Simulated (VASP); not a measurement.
ZrH3: single point with LDA

ZrH3, a slab with vacuum:

```xyz
24
Lattice="4.4209 0.0000 0.0000 2.2104 3.8286 0.0000 0.0000 0.0000 21.0241" Properties=species:S:1:pos:R:3 pbc="T T T"
Zr    0.0000    0.0000    6.0000
Zr    4.4209    2.5524    7.8048
Zr    2.2104    1.2762    9.6096
Zr    2.2104    3.8286   11.4145
Zr    4.4209    2.5524   13.2193
Zr    2.2104    1.2762   15.0241
H     1.1052    1.9143    6.0000
H     4.4209    3.8286    6.0000
H     3.3157    1.9143    6.0000
H     3.3157    0.6381    7.8048
H     2.2104    2.5524    7.8048
H     1.1052    0.6381    7.8048
H     3.3157    3.1905    9.6096
H     4.4209    1.2762    9.6096
H     5.5261    3.1905    9.6096
H     1.1052    1.9143   11.4145
H     4.4209    3.8286   11.4145
H     3.3157    1.9143   11.4145
H     3.3157    0.6381   13.2193
H     2.2104    2.5524   13.2193
H     1.1052    0.6381   13.2193
H     3.3157    3.1905   15.0241
H     4.4209    1.2762   15.0241
H     5.5261    3.1905   15.0241
```

```
Program                : VASP 6.6.1
Task                   : single point
Functional             : LDA
Potentials or basis    : VASP PAW LDA potentials, release 64 (Zr_sv, H)
Cutoff                 : 400 eV
k mesh                 : 5 × 5 × 1
Occupations            : fermi-dirac, width 0.1 eV
Spin                   : no spin polarisation
Dipole correction      : yes
Further INCAR settings : ALGO = Normal; EDIFF = 1e-06; NBANDS = 63; NELMDL = -8
```

```
Largest force          : 1.865 eV/Å
Band gap on the k mesh : zero (bands 45 and 46 overlap by 1.07 eV)
```

Forces on the atoms (eV/Å):
```
Zr   0.000  0.000  1.865
Zr   0.000  0.000 -1.626
Zr   0.000  0.000  0.300
Zr   0.000  0.000 -0.300
Zr   0.000  0.000  1.626
Zr   0.000  0.000 -1.865
H   -0.206  0.119  0.216
H    0.000 -0.238  0.216
H    0.206  0.119  0.216
H    0.136 -0.079 -0.203
H    0.000  0.158 -0.203
H   -0.136 -0.079 -0.203
H   -0.014  0.008  0.034
H    0.000 -0.016  0.034
H    0.014  0.008  0.034
H    0.014 -0.008 -0.034
H    0.000  0.016 -0.034
H   -0.014 -0.008 -0.034
H   -0.136  0.079  0.203
H    0.000 -0.158  0.203
H    0.136  0.079  0.203
H    0.206 -0.119 -0.216
H    0.000  0.238 -0.216
H   -0.206 -0.119 -0.216
```

Levels at points of the mesh, in eV from the Fermi level:
```tsv
k point	band 41	band 42	band 43	band 44	band 45	band 46	band 47	band 48	band 49	band 50
(0.00, 0.00, 0.00)	-3.24	-3.24	-0.16	-0.12	0.81	0.81	1.10	1.10	1.38	1.68
```

Run time: 3 min on 1 thread of Intel(R) Xeon(R) Processor (Emerald Rapids) (shared host), peak memory 0.29 GiB.
